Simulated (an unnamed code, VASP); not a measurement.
**Two plane-wave programs on Zn3GeO**

INCAR

```
SYSTEM = Zn3GeO
PREC = Accurate
ENCUT = 1340
EDIFF = 1E-7
ISMEAR = 0
SIGMA = 0.1
LREAL = .False.
LASPH = .True.
NELM = 120
ALGO = Normal
ISIF = 3
LWAVE = .False.
LCHARG = .False.
GGA = PE
IBRION = 2
NSW = 90
EDIFFG = -0.04
GGA_COMPAT = .False.
NELMIN = 4
```

The input KPOINTS:

```
Automatic mesh
0
Gamma
  6 6 4
  0 0 0
```

Contents of POSCAR:

```
Zn3GeO
1.0
    3.4999638000      0.0000000000      0.0000000000
    0.0000000000      3.4999638000      0.0000000000
    0.0000000000      0.0000000000      5.8626182900
Zn Ge O
3 1 1
Direct
    0.0000000000      0.0000000000      0.8254458400
    0.0000000000      0.0000000000      0.1745541600
    0.5000000000      0.5000000000      0.0000000000
    0.0000000000      0.0000000000      0.5000000000
    0.5000000000      0.5000000000      0.5000000000
```

Input for the unnamed code:

```yaml
crystal:
  lattice:
    - [3.4999638, 0.0, 0.0]
    - [0.0, 3.4999638, 0.0]
    - [0.0, 0.0, 5.86261829]
  atoms:
    - { symbol: Zn, position: [0.0, 0.0, 0.82544584] }
    - { symbol: Zn, position: [0.0, 0.0, 0.17455416] }
    - { symbol: Zn, position: [0.5, 0.5, 0.0] }
    - { symbol: Ge, position: [0.0, 0.0, 0.5] }
    - { symbol: O, position: [0.5, 0.5, 0.5] }
basis:
  ecutwfc: 420
kpoints:
  mp_grid: { grid: [6, 6, 4] }
hamiltonian:
  xc: pbe
scf:
  occupations: { method: gaussian, width: 0.1 }
  lower_state_search: "off"
output:
  forces: true
  stress: true
  eigenvalues: true
relax:
  adjacent_minimum: "off"
  f_tol: 0.04
  max_steps: 70
  cell: { stress_tol: 0.4 }
```

Alike in both runs: task relaxation of cell and atoms; functional PBE; k mesh 6 × 6 × 4; occupations gaussian, width 0.1 eV; no spin polarisation.

|  | VASP | unnamed code |
| --- | --- | --- |
| version | VASP 6.6.1 | unnamed code |
| potentials or method | VASP PAW PBE potentials, release 64 (Zn, Ge_d, O_h) | scalar-relativistic, plane waves, PAW |
| plane-wave cutoff (eV) | 1340 | 420 |
| valence electrons in the cell | 56 | 56 |

|  | VASP | unnamed code | unnamed code less VASP |
| --- | --- | --- | --- |
| gap on the k mesh at the Fermi level, each at its own relaxed structure (eV) | none | none | - |
| relaxed volume (Å³/atom) | 15.32 | 15.38 | +0.058 |
| relaxed length of the cell vector where the two differ most in proportion (Å) | 8.177 | 8.208 | +0.0310 |

A gap of «none» marks a metal or a gap that the smearing closes.

How long it took:

|  | unnamed code | VASP |
| --- | --- | --- |
| wall time | 187 s | not given |
| run on | 1 thread | 1 core |
| processor | Arm Neoverse N1 | Intel Xeon 6975P-C (Granite Rapids) |
| launch command | `dft run input.yaml --threads 1 --pin off --max-ram 2560MiB --backend cpu --events-out ev --progress --plain --runs-dir out` | `mpirun -np 1 vasp_std > vasp.out` |

Each time is that of a single run on a shared host, so it is rough. The unnamed code's time covers its whole relaxation, of 18 steps. The unnamed code was a development build.
